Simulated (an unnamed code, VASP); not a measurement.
**Two plane-wave programs on SrTiO3**

Contents of INCAR:

```
SYSTEM = SrTiO3
  PREC = Accurate
  ENCUT = 600
  EDIFF = 1E-6
  ISMEAR = 0
  SIGMA = 0.02
  LREAL = .False.
  LASPH = .True.
  NELM = 120
  ALGO = Normal
  ISIF = 2
  LWAVE = .False.
  LCHARG = .False.
  GGA = PE
  NBANDS = 28
  GGA_COMPAT = .False.
```

Contents of KPOINTS:

```
regular mesh
0
Gamma
  8 8 8
  0 0 0
```

POSCAR

```
SrTiO3
1.0
    3.9365171072      0.0000000000      0.0000000000
    0.0000000000      3.9365171072      0.0000000000
    0.0000000000      0.0000000000      3.9365171072
Sr Ti O
1 1 3
Direct
    0.0000000000      0.0000000000      0.0000000000
    0.5000000000      0.5000000000      0.5000000000
    0.5000000000      0.5000000000      0.0000000000
    0.0000000000      0.5000000000      0.5000000000
    0.5000000000      0.0000000000      0.5000000000
```

Input for the unnamed code:

```yaml
crystal:
  lattice:
    - [3.9365171072, 0.0, 0.0]
    - [0.0, 3.9365171072, 0.0]
    - [0.0, 0.0, 3.9365171072]
  atoms:
    - { symbol: Sr, position: [0.0, 0.0, 0.0] }
    - { symbol: Ti, position: [0.5, 0.5, 0.5] }
    - { symbol: O, position: [0.5, 0.5, 0.0] }
    - { symbol: O, position: [0.0, 0.5, 0.5] }
    - { symbol: O, position: [0.5, 0.0, 0.5] }
basis:
  ecutwfc: 420
kpoints:
  mp_grid: { grid: [8, 8, 8] }
  band_path:
    path:
      - [[0.0, 0.0, 0.0], [0.0, 0.5, 0.0], [0.5, 0.5, 0.0], [0.0, 0.0, 0.0], [0.5, 0.5, 0.5], [0.0, 0.5, 0.0]]
      - [[0.5, 0.5, 0.5], [0.5, 0.5, 0.0]]
    npoints: 10
hamiltonian:
  xc: pbe
  pseudopotentials: { kind: paw, paw: { folder: soft_1 } }
scf:
  occupations: { method: gaussian, width: 0.02 }
  n_extra_bands: 8
output:
  forces: true
  stress: true
  eigenvalues: true
```

Alike in both runs: task single point; functional PBE; k mesh 8 × 8 × 8; occupations gaussian, width 0.02 eV; no spin polarisation.

|  | VASP | unnamed code |
| --- | --- | --- |
| version | VASP 6.6.1 | unnamed code |
| potentials or method | VASP PAW PBE potentials, release 64 (Sr_sv, Ti_sv, O) | scalar-relativistic, plane waves, PAW |
| plane-wave cutoff (eV) | 600 | 420 |
| valence electrons in the cell | 40 | 40 |

```csv
,VASP,unnamed code,unnamed code less VASP
gap on the k mesh at the Fermi level (eV),1.81,1.85,+0.033
least direct gap on the mesh (eV),2.18,2.20,+0.017
pressure (GPa),0.4,0.0,-0.41
```

Cost of the runs:

|  | unnamed code | VASP |
| --- | --- | --- |
| wall time | 3 s | not given |
| run on | 2 threads | 1 core |
| processor | AMD EPYC 7R13 (Zen 3) | Intel Xeon 8259CL |
| launch command | `dft run input.yaml --threads 2 --pin off --max-ram 32768MiB --backend cpu --events-out ev --progress --plain --runs-dir out` | `mpirun -np 1 vasp_std > vasp.out` |

Each time is that of a single run on a host shared with other jobs, which can slow it. A run may also have computed things that aren't shown. The unnamed code was a development build.
